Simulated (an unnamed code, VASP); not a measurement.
**One calculation of InSb, two programs**

```
CELL_PARAMETERS angstrom
5.92042 0.00000 0.00000
0.00000 5.93800 0.00000
0.00000 0.00000 3.22250
ATOMIC_POSITIONS crystal
In 0.00000 0.00000 0.00881
In 0.50000 0.50000 0.99120
Sb 0.00000 0.50000 0.27700
Sb 0.50000 0.00000 0.72300
```

Alike in both runs: task single point; functional PBE; k mesh 8 × 8 × 14; occupations fermi-dirac, width 0.1 eV; no spin polarisation.

```csv
,VASP,unnamed code
version,VASP 6.6.1,unnamed code
potentials or method,"VASP PAW PBE potentials, release 64 (In_d, Sb)","scalar-relativistic, plane waves, PAW"
plane-wave cutoff (eV),520,420
valence electrons in the cell,36,56
```

```tsv
	VASP	unnamed code	unnamed code less VASP
gap on the k mesh at the Fermi level (eV)	none	none	-
pressure (GPa)	0.0	0.1	+0.04
traceless stress, the component that is largest in VASP (GPa)	0.38	0.39	+0.010
rms of the force components (eV/Å)	0.023	0.023	+0.0001
```

Atom by atom the forces differ by 0.000 eV/Å (rms over components). A gap of «none» marks a metal or a gap that the smearing closes. VASP's potentials hold 36 valence electrons a cell and the unnamed code's 56, so a difference there can come from the potentials and not from the codes.

Spin-orbit coupling is off throughout.

Time and hardware:

- unnamed code: 42 s of wall time on 1 thread of an Intel Xeon at 2.7 GHz, started by `dft run input.yaml --threads 1 --pin off --max-ram 2560MiB --backend cpu --events-out ev --progress --plain --runs-dir out`.

Each run was timed once on a shared host, so it is rough. A run may also have computed things that aren't shown. The unnamed code was a development build.
